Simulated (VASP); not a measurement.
# Ga (P6/mmm) in VASP: further runs

Ga is run at these levels: PBE; tasks: single point.

Program: VASP 6.6.1. These are calculated values, not measurements. Logs are shortened: lines on timing, memory, paths and dates and some standing lists are left out, and cuts for length are marked.

### 1 The cell of the first run

The structure is hexagonal, space group P6/mmm (No. 191). The conventional cell has a = 2.183 Å, b = 2.183 Å, c = 2.112 Å, α = 90.00°, β = 90.00°, γ = 120.00°. Within 2.8 Å of Ga (site symmetry 6/mmm) lie 8 Ga at 2.11 to 2.18 Å.

This isn't the form of Ga at room conditions, which is orthorhombic.

### 2 Single point, PBE (8.72 Å³/atom)

INCAR reads:

```
SYSTEM = Ga
PREC     = Accurate       ! precision mode
ENCUT    = 500            ! plane-wave cutoff, eV
EDIFF    = 1E-6           ! SCF threshold, eV
ISMEAR   = -1             ! smearing method
SIGMA    = 0.05           ! smearing width, eV
LREAL    = .FALSE.        ! projectors in reciprocal space
LASPH    = .TRUE.         ! aspherical terms in the spheres
NELM     = 120            ! most SCF steps
ALGO     = Normal         ! electronic algorithm
ISIF     = 2              ! what is computed and relaxed
LWAVE    = .FALSE.        ! write WAVECAR
LCHARG   = .FALSE.        ! write CHGCAR
GGA      = PE             ! functional
NBANDS   = 12             ! bands
GGA_COMPAT= .FALSE.
```

KPOINTS reads:

```
regular mesh
0
G
  17 17 15
  0 0 0
```

POSCAR reads:

```
Ga
1.0
    2.1833885848      0.0000000000      0.0000000000
   -1.0916942924      1.8908699808      0.0000000000
    0.0000000000      0.0000000000      2.1121792787
Ga
1
Direct
    0.0000000000      0.0000000000      0.0000000000
```

Potentials or basis: VASP PAW PBE potentials, release 64 (Ga_d).

On the command line:

```sh
$ cat potpaw_PBE.64/Ga_d/POTCAR > POTCAR
$ mpirun -np 1 vasp_std > vasp.out
```

OUTCAR:

```text
SYSTEM = Ga
   PREC = Accurate
   ENCUT = 500
   EDIFF = 1E-6
   ISMEAR = -1
   LREAL = .FALSE.
   LASPH = .TRUE.
   NELM = 120
   ISIF = 2
   GGA = PE

 ion  position               nearest neighbor table
   1  0.000  0.000  0.000-

  LATTYP: Found a hexagonal cell.
 ALAT       =     2.1833885848
 C/A-ratio  =     0.9673858760

  Lattice vectors:

 A1 = (   2.1833885848,   0.0000000000,   0.0000000000)
 A2 = (  -1.0916942924,   1.8908699808,   0.0000000000)
 A3 = (   0.0000000000,   0.0000000000,   2.1121792787)

Analysis of symmetry for initial positions (statically):
=====================================================================
 Subroutine PRICEL returns:
 Original cell was already a primitive cell.

 Routine SETGRP: Setting up the symmetry group for a
 hexagonal supercell.

 Subroutine GETGRP returns: Found 24 space group operations
 (whereof 24 operations were pure point group operations)
 out of a pool of 24 trial point group operations.

The static configuration has the point symmetry D_6h.

Analysis of symmetry for dynamics (positions and initial velocities):
=====================================================================
 Subroutine PRICEL returns:
 Original cell was already a primitive cell.

 Routine SETGRP: Setting up the symmetry group for a
 hexagonal supercell.

 Subroutine GETGRP returns: Found 24 space group operations
 (whereof 24 operations were pure point group operations)
 out of a pool of 24 trial point group operations.

The dynamic configuration has the point symmetry D_6h.

 Subroutine INISYM returns: Found 24 space group operations
 (whereof 24 operations are pure point group operations),
 and found     1 'primitive' translations

----------------------------------------------------------------------------------------

                                     Primitive cell

  volume of cell :       8.7201

  direct lattice vectors                    reciprocal lattice vectors
     2.183388585  0.000000000  0.000000000     0.458003677  0.264428546  0.000000000
    -1.091694292  1.890869981  0.000000000     0.000000000  0.528857092  0.000000000
     0.000000000  0.000000000  2.112179279     0.000000000  0.000000000  0.473444660

  length of vectors
     2.183388585  2.183388585  2.112179279     0.528857092  0.528857092  0.473444660

  position of ions in fractional coordinates (direct lattice)
     0.000000000  0.000000000  0.000000000

  ion indices of the primitive-cell ions
   primitive index   ion index
                 1           1

[... 81 lines left out ...]
   PSTRESS=    0.0 pullay stress
   NELECT =      13.0000    total number of electrons
   NUPDOWN=      -1.0000    fix difference up-down
   EMIN   =  10.00;   EMAX   =-10.00  energy-range for DOS
   EFERMI =   0.00;   METHOD = LEGACY
   ISMEAR =    -1;   SIGMA  =   0.05  broadening in eV -4-tet -1-fermi 0-gaus
   EFERMI_NEDOS =   21; number of points for ismear=-14 and -15
   IALGO  =     38    algorithm
   IMIX   =      4    mixing-type and parameters
     AMIX     =   0.40;   BMIX     =  1.00
     AMIX_MAG =   1.60;   BMIX_MAG =  1.00
  volume/ion in A,a.u.               =       8.72        58.85
  Fermi-wavevector in a.u.,A,eV,Ry     =   1.870172  3.534112 47.586945  3.497542
  Thomas-Fermi vector in A             =   2.916048
   LORBIT       =      0    0 simple, 1 ext, 2 COOP (PROOUT), +10 PAW based schemes
   GGA     = PE    functional components
   LHFCALC =     F    Hartree Fock is set to
   AEXX    =    0.0000 exact exchange contribution
   IVDW    =     0    specifies the selected vdW correction
   LEPSILON=     F    determine dielectric tensor
   LRPA    =     F    only Hartree local field effects (RPA)
 non-spin polarized calculation
  energy-cutoff  :      500.00
  volume of cell :        8.72
 maximum number of plane-waves:       232
 NGX is ok and might be reduce to    16

 number of electron      13.0000002 magnetization

 Free energy of the ion-electron system (eV)
  ---------------------------------------------------
  ext. energy  EPLUGINS =         0.00000000
  ---------------------------------------------------
  free energy    TOTEN  =         1.43388554 eV

  energy without entropy =        1.43617635  energy(sigma->0) =        1.43503094

 E-fermi :  15.8524     XC(G=0): -15.4970

 val. band max:       15.8474301957   @ k =   0.3529   0.1765   0.4667
 cond. band min:      15.8784647587   @ k =   0.2941   0.1765   0.0000
 fundamental gap:      0.0310345630
 Fermi energy:        15.8523959594

 k-point     1 :       0.0000    0.0000    0.0000
  band No.  band energies     occupation
      1      -3.2833      2.00000
      2      -2.5907      2.00000
      3      -1.3248      2.00000
      4      -1.3248      2.00000
      5       0.0692      2.00000
      6       0.0692      2.00000
      7      29.6657      0.00000
      8      34.7966      0.00000
      9      36.6350      0.00000
     10      38.4411      0.00000
     11      38.4411      0.00000
     12      41.9860      0.00000
[... 331 lines left out ...]
 k-point    24 :       0.1765    0.1765    0.0000
  band No.  band energies     occupation
      1      -2.1831      2.00000
      2      -1.8095      2.00000
      3      -1.0947      2.00000
      4      -0.4545      2.00000
      5      -0.0995      2.00000
      6       1.7077      2.00000
      7      22.2162      0.00000
      8      22.7186      0.00000
      9      34.6684      0.00000
     10      37.2709      0.00000
     11      42.7183      0.00000
     12      46.5154      0.00000

 [... further k-points ...]

------------------------ aborting loop because EDIFF is reached ----------------------------------------

  FORCE on cell =-STRESS in cart. coord.  units (eV):
  Direction    XX          YY          ZZ          XY          YZ          ZX
  --------------------------------------------------------------------------------------
  -------------------------------------------------------------------------------------
  Total       15.0290950     15.0290950     15.0503366      0.0000000      0.0000000      0.0000000
  in kB     2761.3403005   2761.3403006   2765.2430815      0.0000000      0.0000000      0.0000000
  external PRESSURE =    2762.6412275 kB  Pullay stress =       0.0000000 kB

 VOLUME and BASIS-vectors are now :
 -----------------------------------------------------------------------------
  energy-cutoff  :      500.00
  volume of cell :        8.72
      direct lattice vectors                 reciprocal lattice vectors
     2.183388585  0.000000000  0.000000000     0.458003677  0.264428546  0.000000000
    -1.091694292  1.890869981  0.000000000     0.000000000  0.528857092  0.000000000
     0.000000000  0.000000000  2.112179279     0.000000000  0.000000000  0.473444660

 POSITION                                       TOTAL-FORCE (eV/Angst)
 -----------------------------------------------------------------------------------
      0.00000      0.00000      0.00000         0.000000      0.000000      0.000000
 -----------------------------------------------------------------------------------
    total drift:                               -0.000000     -0.000000      0.000000

  FREE ENERGIE OF THE ION-ELECTRON SYSTEM (eV)
  ---------------------------------------------------
  free  energy   TOTEN  =         1.4338855375 eV

  energy  without entropy=        1.4361763496  energy(sigma->0) =        1.43503094
```

OSZICAR:

```text
N       E                     dE             d eps       ncg     rms          rms(c)
DAV:   1     0.373772894125E+02    0.37377E+02   -0.60720E+03  7736   0.222E+03
DAV:   2     0.228259537791E+01   -0.35095E+02   -0.33653E+02  6600   0.238E+02
DAV:   3     0.132090523606E+01   -0.96169E+00   -0.96002E+00  7148   0.357E+01
DAV:   4     0.131653093731E+01   -0.43743E-02   -0.43739E-02  7148   0.235E+00
DAV:   5     0.131650420775E+01   -0.26730E-04   -0.26729E-04  7444   0.179E-01    0.282E+00
DAV:   6     0.137723950755E+01    0.60735E-01   -0.83027E-02  7476   0.926E+00    0.148E+00
DAV:   7     0.143019806590E+01    0.52959E-01   -0.31874E-02  7728   0.488E+00    0.238E-01
DAV:   8     0.143389425921E+01    0.36962E-02   -0.45162E-03  7908   0.153E+00    0.263E-02
DAV:   9     0.143385294322E+01   -0.41316E-04   -0.97269E-05  8896   0.193E-01    0.247E-02
DAV:  10     0.143388423561E+01    0.31292E-04   -0.84445E-06  7284   0.595E-02    0.164E-03
DAV:  11     0.143388532875E+01    0.10931E-05   -0.90338E-07  4836   0.278E-02    0.921E-04
DAV:  12     0.143388553754E+01    0.20879E-06   -0.90644E-08  3780   0.630E-03
   1 F= 0.14338855E+01 E0= 0.14350309E+01  d E =-.229081E-02
```

It took 9.7 s on 1 thread of Intel Xeon 8481C, shared host; peak memory 0.14 GiB.

What came out:

```
Free energy            : 1.4339 eV
Pressure               : 276.3 GPa
Band gap on the k mesh : zero (an odd number of electrons rules out a gap without spin polarisation)
```

Stress tensor (GPa, compression positive):
```
276.13   0.00   0.00
  0.00 276.13   0.00
  0.00   0.00 276.52
```

Levels at points of the mesh, in eV from the Fermi level:
```csv
k point,band 4,band 5,band 6,band 7,band 8,band 9
"(0.00, 0.00, 0.00)",-17.18,-15.78,-15.78,13.81,18.94,20.78
```

Caveat: the cell stands under pressure.

### 3 Single point, PBE (19.38 Å³/atom)

This run uses another cell than the first one, of 19.38 Å³/atom.

INCAR reads:

```
PREC = Accurate
ENCUT = 500
EDIFF = 1E-6
ISMEAR = -1
SIGMA = 0.05
LREAL = F
LASPH = T
NELM = 120
ALGO = Normal
ISIF = 2
LWAVE = F
LCHARG = F
GGA = PE
NBANDS = 12
GGA_COMPAT = F
```

KPOINTS reads:

```
Automatic mesh
0
Gamma
  17 17 15
```

POSCAR reads:

```
Ga
1.0
    2.8591648529      0.0000000000      0.0000000000
   -1.4295824264      2.4761093962      0.0000000000
    0.0000000000      0.0000000000      2.7371710735
Ga
1
Direct
    0.0000000000      0.0000000000      0.0000000000
```

Potentials or basis: VASP PAW PBE potentials, release 64 (Ga_d).

On the command line:

```sh
$ cat potpaw_PBE.64/Ga_d/POTCAR > POTCAR
$ mpirun -np 1 vasp_std > vasp.out
```

Wall time 32 s (1 thread of Intel Xeon 8481C, shared host); peak memory 0.18 GiB.

The run converged. Its results:

| Quantity | Value |
| --- | --- |
| Free energy | -2.8668 eV |
| Pressure | 0.1 GPa |
| Band gap on the k mesh | zero (an odd number of electrons rules out a gap without spin polarisation) |

Levels at points of the mesh, in eV from the Fermi level:
```
           k point  band 4  band 5  band 6  band 7  band 8  band 9
(0.00, 0.00, 0.00)  -14.62  -14.62  -10.80    8.45   11.50   11.50
```

The gap in the log of VASP goes by the Fermi energy; the results here count the filled bands.